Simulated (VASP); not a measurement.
The system is NbTe.

```xyz
2
Lattice="3.7030 0.0000 0.0000 -1.8515 3.2069 0.0000 0.0000 0.0000 3.6942" Properties=species:S:1:pos:R:3 pbc="T T T"
Te    1.8515    1.0690    0.0000
Nb    0.0000    0.0000    1.8471
```

```yaml
Program: VASP 6.6.1
Task: relaxation of cell and atoms
Functional: revPBE
Dispersion: D4
Potentials_or_basis: VASP PAW PBE potentials, release 64 (Te, Nb_sv)
Cutoff: 600 eV
k_mesh: 8 × 8 × 7
Occupations: fermi-dirac, width 0.05 eV
Spin: no spin polarisation
```

At the start: pressure -4.7 GPa; volume 21.93 Å³/atom.

Problem. Where does the relaxation end?

Solution. Over 9 steps the energy falls by 14.6 meV/atom and the volume is 21.02 Å³/atom (-4.2 %); space group P-6m2 (No. 187, to 0.1 Å) before and after.

Step by step:
| step | energy change (eV) | largest force (eV/Å) | pressure (GPa) | volume (Å³) |
| --- | --- | --- | --- | --- |
| 1 | 0.0000 | 0.0000 | -4.72 | 43.87 |
| 2 | 0.0271 | 0.0000 | 8.20 | 39.90 |
| 3 | -0.0265 | 0.0000 | 0.00 | 42.16 |
| 4 | -0.0266 | 0.0000 | 0.11 | 42.13 |
| 5 | -0.0289 | 0.0000 | 0.08 | 42.06 |
| 6 | -0.0293 | 0.0000 | 0.08 | 42.01 |
| 7 | -0.0293 | 0.0000 | 0.08 | 42.02 |
| 8 | -0.0293 | 0.0000 | -0.11 | 42.08 |
| 9 | -0.0293 | 0.0000 | 0.02 | 42.04 |

Final structure:
```yaml
crystal:
  lattice:
    - [3.62848, 0.00000, 0.00000]
    - [-1.81424, 3.14235, 0.00000]
    - [0.00000, 0.00000, 3.68667]
  atoms:
    - { symbol: Te, position: [0.66667, 0.33333, 0.00000] }
    - { symbol: Nb, position: [0.00000, 0.00000, 0.50000] }
```

Caveat: the PAW data sets were made with another functional, which shifts forces and pressure a little; an odd number of electrons without spin polarisation forces a metal; a magnetic or distorted state may lie lower.

Cost: the revPBE+D4 cell relaxation behind this (2 atoms in its input) took 1.7 min of wall time on one MPI rank of AMD EPYC 9R45 (Zen 5). Command: `mpirun -np 1 vasp_std > vasp.out`. The host was shared, so the time is rough.
